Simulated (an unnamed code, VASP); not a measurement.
**PtSe2 in VASP and in the unnamed code**

```
CELL_PARAMETERS angstrom
3.72865 0.00000 0.00000
-1.86433 3.22911 0.00000
0.00000 0.00000 5.27716
ATOMIC_POSITIONS crystal
Pt 0.00000 0.00000 0.00000
Se 0.33333 0.66667 0.24622
Se 0.66667 0.33333 0.75378
```

Alike in both runs: task single point; functional PBE; k mesh 12 × 12 × 6; occupations fermi-dirac, width 0.02 eV; no spin polarisation.

|  | VASP | unnamed code |
| --- | --- | --- |
| version | VASP 6.6.1 | unnamed code |
| potentials or method | VASP PAW PBE potentials, release 64 (Pt, Se) | plane waves, PAW |
| plane-wave cutoff (eV) | 520 | 420 |
| valence electrons in the cell | 22 | 50 |

The unnamed code gave:

```
pressure (GPa)                                                : 3.8
traceless stress, the component that is largest in VASP (GPa) : -1.15
rms of the force components (eV/Å)                            : 0.080
```

What did VASP give for the same quantities?

Pressure (GPa): 3.8; traceless stress, the component that is largest in VASP (GPa): -1.16; rms of the force components (eV/Å): 0.081.

Atom by atom the forces differ by 0.002 eV/Å (rms over components). VASP's potentials hold 22 valence electrons a cell and the unnamed code's 50, so a difference there can come from the potentials and not from the codes.

Spin-orbit coupling is off throughout.

Time and hardware:

|  | VASP | unnamed code |
| --- | --- | --- |
| wall time | not given | 6.8 s |
| run on | 1 core | 2 threads |
| processor | Intel Xeon Platinum 8124M (Skylake/Cascade Lake) | Arm Neoverse V1 |
| launch command | `mpirun -np 1 vasp_std > vasp.out` | `dft run input.yaml --threads 2 --pin off --max-ram 2211MiB --backend cpu --events-out ev --progress --plain --runs-dir out` |

Each run was timed once on a host shared with other jobs, which can slow it. A run may also have computed things that aren't shown. The unnamed code was a development build. These times show the scale of the cost.
